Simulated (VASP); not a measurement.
Input of a VASP 6.6.1 run:

POSCAR

```
CaO
1.0
    0.0000000000      2.4035556960      2.4035556960
    2.4035556960      0.0000000000      2.4035556960
    2.4035556960      2.4035556960      0.0000000000
Ca O
1 1
Direct
    0.0000000000      0.0000000000      0.0000000000
    0.5000000000      0.5000000000      0.5000000000
```

The input INCAR.step1:

```
SYSTEM = CaO
PREC = Accurate
ENCUT = 520
EDIFF = 1E-5
ISMEAR = -1
SIGMA = 0.05
LREAL = .False.
LASPH = .True.
NELM = 100
ALGO = Normal
ISIF = 2
LWAVE = .True.
LCHARG = .False.
GGA = PE
NBANDS = 15
```

INCAR.step2

```
SYSTEM = CaO
PREC = Accurate
ENCUT = 520
EDIFF = 1E-6
ISMEAR = -1
SIGMA = 0.05
LREAL = .False.
LASPH = .True.
NELM = 100
ALGO = Normal
ISIF = 2
LWAVE = .False.
LCHARG = .False.
GGA = PE
LHFCALC = .True.
AEXX = 0.35
PRECFOCK = Normal
ISTART = 1
NBANDS = 15
```

Contents of KPOINTS:

```
Automatic mesh
0
Gamma
  6 6 6
  0 0 0
```

Potentials or basis: VASP PAW PBE potentials, release 64 (Ca_sv, O).

The run is started by

```sh
$ cat potpaw_PBE.64/Ca_sv/POTCAR potpaw_PBE.64/O/POTCAR > POTCAR
$ cp INCAR.step1 INCAR
$ mpirun -np 1 vasp_std > vasp.out
$ cp INCAR.step2 INCAR
$ mpirun -np 1 vasp_std > vasp.out
```

Task: What does it give for the band gap on the k mesh?

Result: 7.05 eV (least direct gap 7.49 eV).

Task: Predict the pressure.

Result: -1.0 GPa.

Caveat: the PAW data sets were made with another functional, which shifts forces and pressure a little. A k mesh can miss the band edges.

The VASP run behind this (2 atoms in its input) took 23 min (wall time) on one MPI rank of Intel Xeon Platinum 8488C (Sapphire Rapids). The host was shared with other jobs.
